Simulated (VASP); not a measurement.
# K2RbF3 (P-3m1) in VASP: notebook

K2RbF3 is run at these levels: PBEsol; tasks: single point, relaxation of cell and atoms.

All numbers are computed with VASP 6.6.1; they aren't measurements. Logs are shortened: lines on timing, memory, paths and dates and some standing lists are left out, and cuts for length are marked.

### Step 1. The cell of the first run

It takes space group P-3m1 (No. 164, trigonal). The conventional cell has a = 3.821 Å, b = 3.821 Å, c = 9.384 Å, α = 90.00°, β = 90.00°, γ = 120.00°. Within 3.5 Å of K (site symmetry 3m) lie 6 F at 2.67 Å. Rb (site symmetry -3m) has 6 F at 2.77 Å and 6 Rb at 3.82 Å and 6 K at 3.87 Å within 3.9 Å. F (site symmetry 3m) has 3 K at 2.67 Å and 3 Rb at 2.77 Å within 3.5 Å. F (site symmetry -3m) has 6 K at 2.67 Å within 3.5 Å.

### Step 2. Single point, PBEsol

The input, INCAR:

```
PREC     = Accurate       # precision mode
ENCUT    = 520            # plane-wave cutoff, eV
EDIFF    = 1E-6           # SCF threshold, eV
ISMEAR   = -1             # smearing method
SIGMA    = 0.03           # smearing width, eV
LREAL    = False          # projectors in reciprocal space
LASPH    = True           # aspherical terms in the spheres
NELM     = 100            # most SCF steps
ALGO     = Normal         # electronic algorithm
ISIF     = 2              # what is computed and relaxed
LWAVE    = False          # write WAVECAR
LCHARG   = False          # write CHGCAR
GGA      = PS             # functional
NBANDS   = 33             # bands
```

The input, KPOINTS:

```
Automatic mesh
0
Gamma
  6 6 2
```

The input, POSCAR:

```
K2RbF3
1.0
    3.8206499344     -0.0000000026      0.0000000000
   -1.9103249649      3.3087799035      0.0000000000
    0.0000000000      0.0000000000      9.3843655696
K Rb F
2 1 3
Direct
    0.3333333333      0.6666666667      0.8394045879
    0.6666666667      0.3333333333      0.1605954121
    0.0000000000      0.0000000000      0.5000000000
    0.3333333333      0.6666666667      0.3212357068
    0.6666666667      0.3333333333      0.6787642932
    0.0000000000      0.0000000000      0.0000000000
```

Potentials or basis: VASP PAW PBE potentials, release 64 (K_sv, Rb_sv, F).

Run with:

```
cat potpaw_PBE.64/K_sv/POTCAR potpaw_PBE.64/Rb_sv/POTCAR potpaw_PBE.64/F/POTCAR > POTCAR
mpirun -np 1 vasp_std > vasp.out
```

OUTCAR:

```text
PREC = Accurate
   ENCUT = 520
   EDIFF = 1E-6
   ISMEAR = -1
   LREAL = False
   LASPH = True
   NELM = 100
   ISIF = 2
   GGA = PS

 ion  position               nearest neighbor table
   1  0.333  0.667  0.839-   6 2.67   6 2.67   6 2.67   5 2.67   5 2.67   5 2.67   2 3.74   2 3.74
                             2 3.74   3 3.87   3 3.87   3 3.87
   2  0.667  0.333  0.161-   6 2.67   6 2.67   6 2.67   4 2.67   4 2.67   4 2.67   1 3.74   1 3.74
                             1 3.74   3 3.87   3 3.87   3 3.87
   3  0.000  0.000  0.500-   4 2.77   5 2.77   5 2.77   4 2.77   5 2.77   4 2.77   1 3.87   2 3.87
                             1 3.87   2 3.87   2 3.87   1 3.87
   4  0.333  0.667  0.321-   2 2.67   2 2.67   2 2.67   3 2.77   3 2.77   3 2.77
   5  0.667  0.333  0.679-   1 2.67   1 2.67   1 2.67   3 2.77   3 2.77   3 2.77
   6  0.000  0.000  0.000-   1 2.67   2 2.67   2 2.67   1 2.67   2 2.67   1 2.67

  LATTYP: Found a hexagonal cell.
 ALAT       =     3.8206499344
 C/A-ratio  =     2.4562223001

  Lattice vectors:

 A1 = (   3.8206499344,  -0.0000000026,   0.0000000000)
 A2 = (  -1.9103249649,   3.3087799035,   0.0000000000)
 A3 = (   0.0000000000,   0.0000000000,   9.3843655696)

Analysis of symmetry for initial positions (statically):
=====================================================================
 Subroutine PRICEL returns:
 Original cell was already a primitive cell.

 Routine SETGRP: Setting up the symmetry group for a
 hexagonal supercell.

 Subroutine GETGRP returns: Found 12 space group operations
 (whereof 12 operations were pure point group operations)
 out of a pool of 24 trial point group operations.

The static configuration has the point symmetry D_3d.

Analysis of symmetry for dynamics (positions and initial velocities):
=====================================================================
 Subroutine PRICEL returns:
 Original cell was already a primitive cell.

 Routine SETGRP: Setting up the symmetry group for a
 hexagonal supercell.

 Subroutine GETGRP returns: Found 12 space group operations
 (whereof 12 operations were pure point group operations)
 out of a pool of 24 trial point group operations.

The dynamic configuration has the point symmetry D_3d.

 Subroutine INISYM returns: Found 12 space group operations
 (whereof 12 operations are pure point group operations),
 and found     1 'primitive' translations

----------------------------------------------------------------------------------------

                                     Primitive cell

  volume of cell :     118.6342

  direct lattice vectors                    reciprocal lattice vectors
     3.820649934 -0.000000003  0.000000000     0.261735573  0.151113103  0.000000000
    -1.910324965  3.308779904  0.000000000     0.000000000  0.302226207  0.000000000
     0.000000000  0.000000000  9.384365570     0.000000000  0.000000000  0.106560214

  length of vectors
     3.820649934  3.820649934  9.384365570     0.302226207  0.302226207  0.106560214

  position of ions in fractional coordinates (direct lattice)
     0.333333333  0.666666667  0.839404588
     0.666666667  0.333333333  0.160595412
     0.000000000  0.000000000  0.500000000
     0.333333333  0.666666667  0.321235707
     0.666666667  0.333333333  0.678764293
     0.000000000  0.000000000  0.000000000

  ion indices of the primitive-cell ions
   primitive index   ion index
                 1           1
                 2           2
                 3           3
                 4           4
                 5           5
                 6           6

----------------------------------------------------------------------------------------

 KPOINTS: Automatic mesh

Automatic generation of k-mesh.
 Grid dimensions read from file:
 generate k-points for:    6    6    2

 Generating k-lattice:

  Cartesian coordinates                     Fractional coordinates (reciprocal lattice)
     0.043622596  0.025185517  0.000000000     0.166666667 -0.000000000  0.000000000
     0.000000000  0.050371035  0.000000000    -0.000000000  0.166666667  0.000000000
     0.000000000  0.000000000  0.053280107     0.000000000  0.000000000  0.500000000

  Length of vectors
     0.050371035  0.050371035  0.053280107

  Shift w.r.t. Gamma in fractional coordinates (k-lattice)
     0.000000000  0.000000000  0.000000000

 Subroutine IBZKPT returns following result:
 ===========================================

 Found     14 irreducible k-points:

 Following reciprocal coordinates:
            Coordinates               Weight
  0.000000  0.000000  0.000000      1.000000
  0.166667 -0.000000  0.000000      6.000000
  0.333333 -0.000000  0.000000      6.000000
  0.500000  0.000000  0.000000      3.000000
  0.166667  0.166667  0.000000      6.000000
  0.333333  0.166667  0.000000     12.000000
  0.333333  0.333333  0.000000      2.000000
  0.000000  0.000000  0.500000      1.000000
  0.166667 -0.000000  0.500000      6.000000
  0.333333 -0.000000  0.500000      6.000000
  0.500000  0.000000  0.500000      3.000000
  0.166667  0.166667  0.500000      6.000000
  0.333333  0.166667  0.500000     12.000000
  0.333333  0.333333  0.500000      2.000000
   k-points           NKPTS =     14   k-points in BZ     NKDIM =     14   number of bands    NBANDS=     33
   number of dos      NEDOS =    301   number of ions     NIONS =      6
   total plane-waves  NPLWV =  54880
   dimension x,y,z NGX =    28 NGY =   28 NGZ =   70
   dimension x,y,z NGXF=    56 NGYF=   56 NGZF=  140
   ions per type =               2   1   3
   NGX,Y,Z   is equivalent  to a cutoff of  12.18, 12.18, 12.40 a.u.
   NGXF,Y,Z  is equivalent  to a cutoff of  24.37, 24.37, 24.80 a.u.
 SYSTEM =  unknown system
   PREC   = accura    normal or accurate (medium, high low for compatibility)
   ISTART =      0    job   : 0-new  1-cont  2-samecut
   ICHARG =      2    charge: 1-file 2-atom 10-const
   ISPIN  =      1    spin polarized calculation?
   LNONCOLLINEAR =      F non collinear calculations
   LSORBIT =      F    spin-orbit coupling
   LASPH  =      T    aspherical Exc in radial PAW
   ENCUT  =  520.0 eV  38.22 Ry    6.18 a.u.   7.10  7.10 17.45*2*pi/ulx,y,z
   NELM   =    100;   NELMIN=  2; NELMDL= -5     # of ELM steps
   EDIFF  = 0.1E-05   stopping-criterion for ELM
   LREAL  =      F    real-space projection
   EDIFFG = 0.1E-04   stopping-criterion for IOM
   NSW    =      0    number of steps for IOM
   IBRION =     -1    ionic relax: 0-MD 1-quasi-New 2-CG
   NFREE  =      0    steps in history (QN), initial steepest desc. (CG)
   ISIF   =      2    stress and relaxation
   ISYM   =      2    0-nonsym 1-usesym 2-fastsym
   POTIM  = 0.5000    time-step for ionic-motion
   TEBEG  =    0.0;   TEEND  =   0.0 temperature during run
   PSTRESS=    0.0 pullay stress
   NELECT =      48.0000    total number of electrons
   NUPDOWN=      -1.0000    fix difference up-down
   EMIN   =  10.00;   EMAX   =-10.00  energy-range for DOS
   EFERMI =   0.00;   METHOD = LEGACY
   ISMEAR =    -1;   SIGMA  =   0.03  broadening in eV -4-tet -1-fermi 0-gaus
   EFERMI_NEDOS =   21; number of points for ismear=-14 and -15
   IALGO  =     38    algorithm
   IMIX   =      4    mixing-type and parameters
     AMIX     =   0.40;   BMIX     =  1.00
     AMIX_MAG =   1.60;   BMIX_MAG =  1.00
  volume/ion in A,a.u.               =      19.77       133.43
  Fermi-wavevector in a.u.,A,eV,Ry     =   1.210836  2.288148 19.947817  1.466123
  Thomas-Fermi vector in A             =   2.346370
   LORBIT       =      0    0 simple, 1 ext, 2 COOP (PROOUT), +10 PAW based schemes
   GGA     = PS    functional components
   LHFCALC =     F    Hartree Fock is set to
   AEXX    =    0.0000 exact exchange contribution
   IVDW    =     0    specifies the selected vdW correction
   LEPSILON=     F    determine dielectric tensor
   LRPA    =     F    only Hartree local field effects (RPA)
 non-spin polarized calculation
  energy-cutoff  :      520.00
  volume of cell :      118.63
 maximum number of plane-waves:      3220
   NGX = 15   NGY = 15   NGZ = 35

 number of electron      47.9999981 magnetization

 Free energy of the ion-electron system (eV)
  ---------------------------------------------------
  ext. energy  EPLUGINS =         0.00000000
  ---------------------------------------------------
  free energy    TOTEN  =       -25.32014451 eV

  energy without entropy =      -25.32014451  energy(sigma->0) =      -25.32014451

 E-fermi :  -1.9156     XC(G=0):  -8.6522

 val. band max:       -2.7222891341   @ k =   0.0000   0.0000   0.0000
 cond. band min:       3.2326932551   @ k =   0.0000   0.0000   0.0000
 fundamental gap:      5.9549823892
 Fermi energy:        -1.9155554329

 k-point     1 :       0.0000    0.0000    0.0000
  band No.  band energies     occupation
      1     -28.6366      2.00000
      2     -28.5822      2.00000
      3     -25.7090      2.00000
      4     -21.3495      2.00000
      5     -21.2913      2.00000
      6     -21.2343      2.00000
[... 25 lines left out ...]
     32       7.8770      0.00000
     33       8.6856      0.00000

 k-point     2 :       0.1667   -0.0000    0.0000
  band No.  band energies     occupation
      1     -28.6191      2.00000
      2     -28.5724      2.00000
      3     -25.6773      2.00000
      4     -21.3444      2.00000
      5     -21.2919      2.00000
      6     -21.2544      2.00000
[... 25 lines left out ...]
     32       8.1414      0.00000
     33       8.7850      0.00000
[... 394 lines left out ...]
     32       8.7752      0.00000
     33       9.0338      0.00000

 k-point    14 :       0.3333    0.3333    0.5000
  band No.  band energies     occupation
      1     -28.5476      2.00000
      2     -28.5476      2.00000
      3     -25.5625      2.00000
      4     -21.3358      2.00000
      5     -21.3358      2.00000
      6     -21.2774      2.00000
[... 25 lines left out ...]
     32       8.4751      0.00000
     33       8.6321      0.00000

------------------------ aborting loop because EDIFF is reached ----------------------------------------

  FORCE on cell =-STRESS in cart. coord.  units (eV):
  Direction    XX          YY          ZZ          XY          YZ          ZX
  --------------------------------------------------------------------------------------
  -------------------------------------------------------------------------------------
  Total        0.0187047      0.0187047      0.0091443      0.0000000      0.0000000     -0.0000000
  in kB        0.2526102      0.2526102      0.1234948      0.0000000      0.0000000     -0.0000000
  external PRESSURE =       0.2095717 kB  Pullay stress =       0.0000000 kB

 VOLUME and BASIS-vectors are now :
 -----------------------------------------------------------------------------
  energy-cutoff  :      520.00
  volume of cell :      118.63
      direct lattice vectors                 reciprocal lattice vectors
     3.820649934 -0.000000003  0.000000000     0.261735573  0.151113103  0.000000000
    -1.910324965  3.308779904  0.000000000     0.000000000  0.302226207  0.000000000
     0.000000000  0.000000000  9.384365570     0.000000000  0.000000000  0.106560214

 POSITION                                       TOTAL-FORCE (eV/Angst)
 -----------------------------------------------------------------------------------
      0.00000      2.20585      7.87728        -0.000000      0.000000      0.000807
      1.91032      1.10293      1.50709         0.000000     -0.000000     -0.000807
      0.00000      0.00000      4.69218        -0.000000     -0.000000      0.000000
      0.00000      2.20585      3.01459        -0.000000      0.000000      0.002065
      1.91032      1.10293      6.36977         0.000000     -0.000000     -0.002065
      0.00000      0.00000      0.00000        -0.000000     -0.000000      0.000000
 -----------------------------------------------------------------------------------
    total drift:                               -0.000000      0.000000      0.000000

  FREE ENERGIE OF THE ION-ELECTRON SYSTEM (eV)
  ---------------------------------------------------
  free  energy   TOTEN  =       -25.3201445135 eV

  energy  without entropy=      -25.3201445135  energy(sigma->0) =      -25.32014451
```

Run time: 70 s. Hardware: 1 thread of Intel Xeon (Emerald Rapids), shared host; peak memory 0.24 GiB.

Results:

```yaml
Free_energy: -25.3201 eV
Pressure: 0.0 GPa
Band_gap_on_the_k_mesh: 5.96 eV
```

Forces on the atoms (eV/Å):
```
K    0.000  0.000  0.001
K    0.000  0.000 -0.001
Rb   0.000  0.000  0.000
F    0.000  0.000  0.002
F    0.000  0.000 -0.002
F    0.000  0.000  0.000
```

Levels at points of the mesh, in eV from the valence-band top:
| k point | band 21 | band 22 | band 23 | band 24 | band 25 | band 26 | band 27 | band 28 |
| --- | --- | --- | --- | --- | --- | --- | --- | --- |
| (0.00, 0.00, 0.00) | -0.29 | -0.01 | -0.01 | 0.00 | 5.96 | 7.92 | 8.52 | 9.67 |
| (0.50, 0.00, 0.00) | -0.24 | -0.08 | -0.03 | -0.02 | 7.62 | 8.75 | 9.18 | 9.84 |
| (0.00, 0.00, 0.50) | -0.13 | -0.13 | -0.09 | -0.09 | 6.57 | 6.87 | 8.60 | 9.83 |
| (0.50, 0.00, 0.50) | -0.17 | -0.13 | -0.10 | -0.09 | 7.81 | 8.64 | 8.88 | 9.72 |

Caveat: the PAW data sets were made with another functional, which shifts forces and pressure a little.

### Step 3. Relaxation of cell and atoms, PBEsol

This run uses another cell than the first one, of 26.69 Å³/atom.

The input, INCAR:

```
ALGO     = Normal         # electronic algorithm
EDIFF    = 1E-6           # SCF threshold, eV
EDIFFG   = -0.01          # ionic threshold
ENCUT    = 600            # plane-wave cutoff, eV
GGA      = PS             # functional
IBRION   = 2              # ionic algorithm
ISIF     = 3              # what is computed and relaxed
ISMEAR   = -1             # smearing method
LASPH    = T              # aspherical terms in the spheres
LCHARG   = F              # write CHGCAR
LREAL    = F              # projectors in reciprocal space
LWAVE    = F              # write WAVECAR
NELM     = 60             # most SCF steps
NSW      = 100            # ionic steps
PREC     = Accurate       # precision mode
SIGMA    = 0.03           # smearing width, eV
```

The input, KPOINTS:

```
k-points
0
Gamma
  6 6 2
```

The input, POSCAR:

```
K2RbF3
1.0
    4.2080208100      0.0000000000      0.0000000000
   -2.1040104000      3.6442529200      0.0000000000
    0.0000000000      0.0000000000     10.4417515200
K Rb F
2 1 3
Direct
    0.3333333300      0.6666666700      0.8271350000
    0.6666666700      0.3333333300      0.1728650000
    0.0000000000      0.0000000000      0.5000000000
    0.3333333300      0.6666666700      0.3480920000
    0.6666666700      0.3333333300      0.6519080000
    0.0000000000      0.0000000000      0.0000000000
```

Potentials or basis: VASP PAW PBE potentials, release 64 (K_sv, Rb_sv, F).

Run with:

```
cat potpaw_PBE.64/K_sv/POTCAR potpaw_PBE.64/Rb_sv/POTCAR potpaw_PBE.64/F/POTCAR > POTCAR
mpirun -np 1 vasp_std > vasp.out
```

Run time: 17 min. Hardware: 1 thread of Intel Xeon (Emerald Rapids), shared host; peak memory 0.38 GiB.

The run converged. Its results:

```
Free energy                           : -25.3764 eV
Relaxed volume                        : 19.79 Å³/atom
Relaxed cell                          : a = 3.822 Å, b = 3.822 Å, c = 9.387 Å, α = 90.00°, β = 90.00°, γ = 120.00°
Space group after relaxing (to 0.1 Å) : P-3m1 (No. 164)
Energy gained by relaxing             : 150.5 meV/atom
Ionic steps                           : 14
Pressure after relaxing               : 0.0 GPa
Band gap on the k mesh                : 5.95 eV
```

The path:
```tsv
step	energy change (eV)	largest force (eV/Å)	pressure (GPa)	volume (Å³)
1	0.0000	0.4376	-4.32	160.13
2	-0.4199	0.5058	-3.49	144.03
3	-0.7419	0.6339	-0.77	124.35
4	-0.7546	0.6891	0.87	118.02
5	-0.7575	0.6710	0.35	119.85
6	-0.8112	0.4753	0.30	119.27
7	-0.8698	0.3553	0.39	117.77
8	-0.8917	0.1995	-0.07	119.20
9	-0.8985	0.0677	-0.44	120.46
10	-0.9024	0.0267	0.07	118.52
11	-0.9024	0.0252	0.05	118.63
12	-0.9024	0.0245	0.03	118.68
13	-0.9027	0.0142	-0.01	118.72
14	-0.9028	0.0015	-0.04	118.77
```

Final structure:
```yaml
crystal:
  lattice:
    - [3.82222, 0.00000, 0.00000]
    - [-1.91111, 3.31014, 0.00000]
    - [0.00000, 0.00000, 9.38722]
  atoms:
    - { symbol: K, position: [0.33333, 0.66667, 0.83940] }
    - { symbol: K, position: [0.66667, 0.33333, 0.16060] }
    - { symbol: Rb, position: [0.00000, 0.00000, 0.50000] }
    - { symbol: F, position: [0.33333, 0.66667, 0.32122] }
    - { symbol: F, position: [0.66667, 0.33333, 0.67878] }
    - { symbol: F, position: [0.00000, 0.00000, 0.00000] }
```

Levels at points of the mesh, in eV from the valence-band top:
| k point | band 21 | band 22 | band 23 | band 24 | band 25 | band 26 | band 27 | band 28 |
| --- | --- | --- | --- | --- | --- | --- | --- | --- |
| (0.00, 0.00, 0.00) | -0.29 | -0.01 | -0.01 | 0.00 | 5.95 | 7.92 | 8.51 | 9.67 |
| (0.50, 0.00, 0.00) | -0.24 | -0.08 | -0.03 | -0.02 | 7.63 | 8.76 | 9.18 | 9.84 |
| (0.00, 0.00, 0.50) | -0.13 | -0.13 | -0.09 | -0.09 | 6.57 | 6.86 | 8.61 | 9.83 |
| (0.50, 0.00, 0.50) | -0.17 | -0.14 | -0.10 | -0.09 | 7.81 | 8.64 | 8.88 | 9.71 |

Caveat: the volume moved by over 15 % at a fixed basis, so the end points are rough; the PAW data sets were made with another functional, which shifts forces and pressure a little.
